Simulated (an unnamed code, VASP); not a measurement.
# One calculation of Si8N, two programs

INCAR

```
ALGO     = Normal         # electronic algorithm
DIPOL    = 0.5 0.5 0.295
EDIFF    = 1E-6           # SCF threshold, eV
ENCUT    = 520            # plane-wave cutoff, eV
GGA      = PE             # functional
GGA_COMPAT= False        
IDIPOL   = 3            
ISIF     = 2              # what is computed and relaxed
ISMEAR   = 0              # smearing method
LASPH    = True           # aspherical terms in the spheres
LCHARG   = False          # write CHGCAR
LDIPOL   = True         
LREAL    = False          # projectors in reciprocal space
LWAVE    = False          # write WAVECAR
NBANDS   = 52             # bands
NELM     = 120            # most SCF steps
NELMDL   = -8           
PREC     = Accurate       # precision mode
SIGMA    = 0.05           # smearing width, eV
```

File KPOINTS:

```
k-points
0
Gamma
  4 4 1
```

Contents of POSCAR:

```
Si8N
1.0
    7.7021642883      0.0000000000      0.0000000000
    0.0000000000      6.3646813592      0.0000000000
    0.0000000000      0.0000000000     22.2525434180
Si N
16 2
Direct
    0.0000000000      0.9370679227      0.1797547330
    0.5000000000      0.9370679227      0.1797547330
    0.0000000000      0.5629320773      0.1797547330
    0.5000000000      0.5629320773      0.1797547330
    0.2500000000      0.4370679227      0.2297135909
    0.7500000000      0.4370679227      0.2297135909
    0.2500000000      0.0629320773      0.2297135909
    0.7500000000      0.0629320773      0.2297135909
    0.2500000000      0.9333044641      0.3302593493
    0.7500000000      0.9333044641      0.3302593493
    0.2500000000      0.5666955359      0.3302593493
    0.7500000000      0.5666955359      0.3302593493
    0.0000000000      0.4259907503      0.3708584346
    0.5000000000      0.4259907503      0.3708584346
    0.0000000000      0.0740092497      0.3708584346
    0.5000000000      0.0740092497      0.3708584346
    0.0000000000      0.2532405468      0.4355701385
    0.0000000000      0.5987409538      0.4355701385
```

Input for the unnamed code:

```yaml
crystal:
  lattice:
    - [7.7021642883, 0.0, 0.0]
    - [0.0, 6.3646813592, 0.0]
    - [0.0, 0.0, 22.252543418]
  atoms:
    - { symbol: Si, position: [0.0, 0.9370679227, 0.179754733] }
    - { symbol: Si, position: [0.5, 0.9370679227, 0.179754733] }
    - { symbol: Si, position: [0.0, 0.5629320773, 0.179754733] }
    - { symbol: Si, position: [0.5, 0.5629320773, 0.179754733] }
    - { symbol: Si, position: [0.25, 0.4370679227, 0.2297135909] }
    - { symbol: Si, position: [0.75, 0.4370679227, 0.2297135909] }
    - { symbol: Si, position: [0.25, 0.0629320773, 0.2297135909] }
    - { symbol: Si, position: [0.75, 0.0629320773, 0.2297135909] }
    - { symbol: Si, position: [0.25, 0.9333044641, 0.3302593493] }
    - { symbol: Si, position: [0.75, 0.9333044641, 0.3302593493] }
    - { symbol: Si, position: [0.25, 0.5666955359, 0.3302593493] }
    - { symbol: Si, position: [0.75, 0.5666955359, 0.3302593493] }
    - { symbol: Si, position: [0.0, 0.4259907503, 0.3708584346] }
    - { symbol: Si, position: [0.5, 0.4259907503, 0.3708584346] }
    - { symbol: Si, position: [0.0, 0.0740092497, 0.3708584346] }
    - { symbol: Si, position: [0.5, 0.0740092497, 0.3708584346] }
    - { symbol: "N", position: [0.0, 0.2532405468, 0.4355701385] }
    - { symbol: "N", position: [0.0, 0.5987409538, 0.4355701385] }
basis:
  ecutwfc: 420
kpoints:
  mp_grid: { grid: [4, 4, 1] }
hamiltonian:
  xc: pbe
  pseudopotentials: { kind: paw, paw: { folder: soft_1 } }
scf:
  occupations: { method: gaussian, width: 0.05 }
output:
  forces: true
  eigenvalues: true
efield:
  axis: 3
  dipole_correction: true
  ramp_width: 0.04
```

Alike in both runs: task single point; functional PBE; k mesh 4 × 4 × 1; occupations gaussian, width 0.05 eV; no spin polarisation.

```csv
,VASP,unnamed code
version,VASP 6.6.1,unnamed code
potentials or method,"VASP PAW PBE potentials, release 64 (Si, N)","scalar-relativistic, plane waves, PAW"
plane-wave cutoff (eV),520,420
valence electrons in the cell,74,74
```

|  | VASP | unnamed code | unnamed code less VASP |
| --- | --- | --- | --- |
| gap on the k mesh at the Fermi level (eV) | none | none | - |
| rms of the force components (eV/Å) | 0.801 | 0.810 | +0.0086 |

Atom by atom the forces differ by 0.011 eV/Å (rms over components). A gap of «none» marks a metal or a gap that the smearing closes.

Run times:

|  | unnamed code | VASP |
| --- | --- | --- |
| wall time | 48 s | not given |
| run on | 1 thread | 1 core |
| processor | Arm Neoverse V2 | virtual AMD Turin |
| launch command | `dft run input.yaml --threads 1 --pin off --max-ram 3072MiB --backend cpu --events-out ev --progress --plain --runs-dir out` | `mpirun -np 1 vasp_std > vasp.out` |

Each time is that of a single run on a host shared with other jobs, which can slow it. A run may also have computed things that aren't shown. The unnamed code was a development build. These times show the scale of the cost.
